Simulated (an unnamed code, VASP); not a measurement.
# CaS: VASP beside the unnamed code

```
CELL_PARAMETERS angstrom
0.00000 2.85589 2.85589
2.85589 0.00000 2.85589
2.85589 2.85589 0.00000
ATOMIC_POSITIONS crystal
Ca 0.50000 0.50000 0.50000
S 0.00000 0.00000 0.00000
```

Alike in both runs: task single point; functional HSE06; k mesh 6 × 6 × 6; occupations gaussian, width 0.02 eV; no spin polarisation.

|  | VASP | unnamed code |
| --- | --- | --- |
| version | VASP 6.6.1 | unnamed code |
| potentials or method | VASP PAW PBE potentials, release 64 (Ca_sv, S) | scalar-relativistic, plane waves, PAW |
| plane-wave cutoff (eV) | 400 | 420 |
| valence electrons in the cell | 16 | 16 |

|  | VASP | unnamed code | unnamed code less VASP |
| --- | --- | --- | --- |
| gap on the k mesh at the Fermi level (eV) | 3.42 | 3.43 | +0.008 |
| least direct gap on the mesh (eV) | 4.32 | 4.33 | +0.009 |
| pressure (GPa) | -0.2 | -0.4 | -0.17 |

The unnamed code's warnings: stress exchange threshold loose, stress scf threshold loose.

Cost of the runs:

- unnamed code: 201 s of wall time on 1 thread of an Arm Neoverse V2, started by `dft run input.yaml --threads 1 --pin off --max-ram 2560MiB --backend cpu --events-out ev --progress --plain --runs-dir out`.

Each time is that of a single run on a shared host, so it is rough. A run may also have computed things that aren't shown. The unnamed code was a development build. These times show the scale of the cost.
